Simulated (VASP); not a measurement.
BN, 2 atoms in the cell. Symmetry: I-4m2, No. 119, tetragonal system. The conventional cell has a = 2.947 Å, b = 2.947 Å, c = 2.709 Å, α = 90.00°, β = 90.00°, γ = 90.00°. B (site symmetry -4m2) has 4 N at 1.62 Å within 2.2 Å. Within 2.2 Å of N (site symmetry -4m2) lie 4 B at 1.62 Å.  This cell differs from its parent crystal: ratio of the length along z to the lengths across it x 0.65, volume and fractional coordinates fixed.

| Quantity | Value |
| --- | --- |
| Program | VASP 6.6.1 |
| Task | single point |
| Functional | r2SCAN |
| Potentials or basis | VASP PAW PBE potentials, release 64 (B_h, N_h) |
| Cutoff | 1460 eV |
| k mesh | 12 × 12 × 12 |
| Occupations | gaussian, width 0.05 eV |
| Spin | no spin polarisation |
| Dipole correction | no |
| Further INCAR settings | ALGO = Normal; EDIFF = 1e-06; NBANDS = 11 |

Potentials or basis: VASP PAW PBE potentials, release 64 (B_h, N_h).

Command:

```sh
$ cat potpaw_PBE.64/B_h/POTCAR potpaw_PBE.64/N_h/POTCAR > POTCAR
$ cp INCAR.step1 INCAR
$ mpirun -np 1 vasp_std > vasp.out
$ cp INCAR.step2 INCAR
$ mpirun -np 1 vasp_std > vasp.out
```

Hardware: 1 thread of Intel(R) Xeon(R) 6975P-C (Granite Rapids), with other jobs on the host.

How long does it take, and how much memory?

It took 2.3 min on 1 thread of Intel(R) Xeon(R) 6975P-C (Granite Rapids) (shared host), peak memory 0.25 GiB. Counts: k points 163.
